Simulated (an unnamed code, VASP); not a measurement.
**One calculation of ScPt, two programs**

```xyz
2
Lattice="3.2700 0.0000 0.0000 0.0000 3.2700 0.0000 0.0000 0.0000 3.3354" Properties=species:S:1:pos:R:3 pbc="T T T"
Sc    1.6350    1.6350    1.6677
Pt    0.0000    0.0000    0.0000
```

Change from the starting cell: zz strain of +2 %, crystal datasets.

Alike in both runs: task electric field gradients; functional LDA; k mesh 10 × 10 × 10; occupations fermi-dirac, width 0.05 eV; no spin polarisation.

|  | VASP | unnamed code |
| --- | --- | --- |
| version | VASP 6.6.1 | unnamed code |
| potentials or method | VASP PAW LDA potentials, release 64 (Sc_sv, Pt), cutoff 520 eV | all-electron PAW with datasets made for the crystal, scalar-relativistic |

```tsv
	VASP	unnamed code	unnamed code less VASP
pressure (GPa)	-7.5	-8.0	-0.54
size of Vzz on the site where it differs most (V/Å²)	7.6	11.4	+3.76
```

LDA's correlation is that of Perdew and Zunger in VASP and of Perdew and Wang (1992) in the unnamed code. The unnamed code ran all-electron here, and VASP with PAW potentials.

Neither program's run includes spin-orbit coupling.

Time and hardware:

- unnamed code: 11 s of wall time on 1 thread of an Intel Xeon 6975P-C (Granite Rapids), started by `dft run input.yaml --threads 1 --pin off --max-ram 3072MiB --backend cpu --events-out ev --progress --plain --runs-dir out`.

Each run was timed once on a host shared with other jobs, which can slow it. A run may also have computed things that aren't shown. The unnamed code was a development build. These times show the scale of the cost.
